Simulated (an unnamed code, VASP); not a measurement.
**KBr in VASP and in the unnamed code**

```
K Br
1.0
    -0.16622    3.25557    3.25557
     3.25557   -0.16622    3.25557
     3.25557    3.25557   -0.16622
K Br
1 1
Direct
  0.00000 0.00000 0.00000
  0.50000 0.50000 0.50000
```

Change from the starting cell: epitaxial_111 strain +3.6%.

Alike in both runs: task single point; functional HSE06; k mesh 4 × 4 × 4; no spin polarisation.

|  | VASP | unnamed code |
| --- | --- | --- |
| version | VASP 6.6.1 | unnamed code |
| potentials or method | VASP PAW PBE potentials, release 64 (K_sv, Br) | plane waves, PAW |
| plane-wave cutoff (eV) | 520 | 420 |
| occupations | gaussian, width 0.01 eV | fixed |
| valence electrons in the cell | 16 | 16 |

|  | VASP | unnamed code | unnamed code less VASP |
| --- | --- | --- | --- |
| gap on the k mesh at the Fermi level (eV) | 5.38 | 5.38 | +0.002 |
| pressure (GPa) | -0.1 | -0.1 | -0.01 |
| traceless stress, the component that is largest in VASP (GPa) | 0.23 | 0.24 | +0.001 |

The unnamed code's warnings: stress exchange threshold loose, stress scf threshold loose.

Cost of the runs:

|  | VASP | unnamed code |
| --- | --- | --- |
| wall time | not given | 33 s |
| run on | 1 core | 4 threads |
| processor | AMD EPYC 7R43 (Zen 3) | not recorded |
| launch command | `mpirun -np 1 vasp_std > vasp.out` | `dft run input.yaml --threads 4 --pin off --max-ram 3686MiB --backend cpu --events-out ev --progress --plain --runs-dir out` |

Each run was timed once on a host shared with other jobs, which can slow it. A time includes anything else that the run computed. The unnamed code was a development build.
